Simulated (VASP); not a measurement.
Here is a VASP 6.6.1 calculation.

The input INCAR:

```
PREC = Accurate
ENCUT = 520
EDIFF = 1E-7
ISMEAR = -1
SIGMA = 0.03
LREAL = F
LASPH = T
NELM = 80
ALGO = Normal
ISIF = 2
LWAVE = F
LCHARG = T
GGA = PS
LELF = T
LVHAR = T
NBANDS = 40
```

The input KPOINTS:

```
regular mesh
0
Gamma
  6 6 2
```

The input POSCAR:

```
NaScSe2
1.0
    3.9453700148      0.0000000000      0.0000000000
    0.0000000000      3.9453700148      0.0000000000
    0.0000000000      0.0000000000     11.5426607449
Na Se Sc
2 4 2
Direct
    0.5000000000      0.0000000000      0.8895977697
    0.0000000000      0.5000000000      0.1104022303
    0.5000000000      0.0000000000      0.1512609417
    0.0000000000      0.5000000000      0.3934557964
    0.5000000000      0.0000000000      0.6065442036
    0.0000000000      0.5000000000      0.8487390583
    0.5000000000      0.0000000000      0.3628923815
    0.0000000000      0.5000000000      0.6371076185
```

Potentials or basis: VASP PAW PBE potentials, release 64 (Na_pv, Se, Sc_sv).

The run is started by

```bash
$ cat potpaw_PBE.64/Na_pv/POTCAR potpaw_PBE.64/Se/POTCAR potpaw_PBE.64/Sc_sv/POTCAR > POTCAR
$ mpirun -np 1 vasp_std > vasp.out
```

(1) What does it give for the band gap on the k mesh?

(2) Estimate the largest force.

(3) What does it give for the pressure?

Results:

(1) zero (bands 30 and 31 overlap by 0.01 eV).

(2) 0.040 eV/Å.

(3) 0.2 GPa.

Caveat: semilocal functionals underestimate gaps, and a narrow one can read as zero; the PAW data sets were made with another functional, which shifts forces and pressure a little.

Run time: the PBEsol single point behind this (8 atoms in its input) took 2.5 min of wall time on one MPI rank of AMD EPYC 7R43 (Zen 3). The host was shared, so the time is rough.
